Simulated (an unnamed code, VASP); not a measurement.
This is a calculation of Ag2O for the unnamed code.

Contents of input.yaml:

```yaml
crystal:
  lattice:
    - [4.7492459437, 0.0, 0.0]
    - [0.0, 4.7492459437, 0.0]
    - [0.0, 0.0, 4.7492459437]
  atoms:
    - { symbol: Ag, position: [0.75, 0.25, 0.75] }
    - { symbol: Ag, position: [0.75, 0.75, 0.25] }
    - { symbol: Ag, position: [0.25, 0.75, 0.75] }
    - { symbol: Ag, position: [0.25, 0.25, 0.25] }
    - { symbol: O, position: [0.5, 0.5, 0.5] }
    - { symbol: O, position: [0.0, 0.0, 0.0] }
kpoints:
  mp_grid: { grid: [6, 6, 6] }
scf:
  occupations: { method: fermi_dirac, width: 0.05 }
hamiltonian:
  xc: pbesol
  pseudopotentials: { kind: all_electron, lapw: { basis_error: 0.001 } }
output:
  forces: true
  stress: true
  eigenvalues: true
```

Potentials or basis: all-electron LAPW, scalar-relativistic.

Command:

```console
$ dft run input.yaml --threads 4 --pin off --max-ram 12288MiB --backend cpu --events-out ev --progress --plain --runs-dir out
```

**Question.** Set up the same calculation for VASP 6.6.1. Potentials there: VASP PAW PBE potentials, release 64 (Ag, O).

**Answer.** As run (the cutoff follows the program's own potentials):

The input INCAR:

```
ALGO = Normal
EDIFF = 1E-6
ENCUT = 600
GGA = PS
GGA_COMPAT = F
ISIF = 2
ISMEAR = -1
LASPH = T
LCHARG = F
LREAL = F
LWAVE = F
NBANDS = 37
NELM = 120
PREC = Accurate
SIGMA = 0.05
```

KPOINTS

```
k-points
0
Gamma
  6 6 6
```

Contents of POSCAR:

```
Ag2O
1.0
    4.7492459437      0.0000000000      0.0000000000
    0.0000000000      4.7492459437      0.0000000000
    0.0000000000      0.0000000000      4.7492459437
Ag O
4 2
Direct
    0.7500000000      0.2500000000      0.7500000000
    0.7500000000      0.7500000000      0.2500000000
    0.2500000000      0.7500000000      0.7500000000
    0.2500000000      0.2500000000      0.2500000000
    0.5000000000      0.5000000000      0.5000000000
    0.0000000000      0.0000000000      0.0000000000
```

Potentials or basis: VASP PAW PBE potentials, release 64 (Ag, O).

The run is started by

```console
$ cat potpaw_PBE.64/Ag/POTCAR potpaw_PBE.64/O/POTCAR > POTCAR
$ mpirun -np 1 vasp_std > vasp.out
```

Both were run:

|  | VASP | unnamed code | unnamed code less VASP |
| --- | --- | --- | --- |
| gap on the k mesh at the Fermi level (eV) | none | none | - |
| pressure (GPa) | -2.4 | -2.2 | +0.23 |

VASP's potentials were made for PBE, not for PBEsol. A gap of «none» marks a metal or a gap that the smearing closes. The unnamed code ran all-electron here, and VASP with PAW potentials.

How long it took:

|  | unnamed code | VASP |
| --- | --- | --- |
| wall time | 30 s | not given |
| run on | 4 threads | 1 core |
| processor | Arm Neoverse V2 | AMD EPYC 7R43 (Zen 3) |
| launch command | `dft run input.yaml --threads 4 --pin off --max-ram 12288MiB --backend cpu --events-out ev --progress --plain --runs-dir out` | `mpirun -np 1 vasp_std > vasp.out` |

Each run was timed once on a shared host, so it is rough. A time includes anything else that the run computed. The unnamed code was a development build.
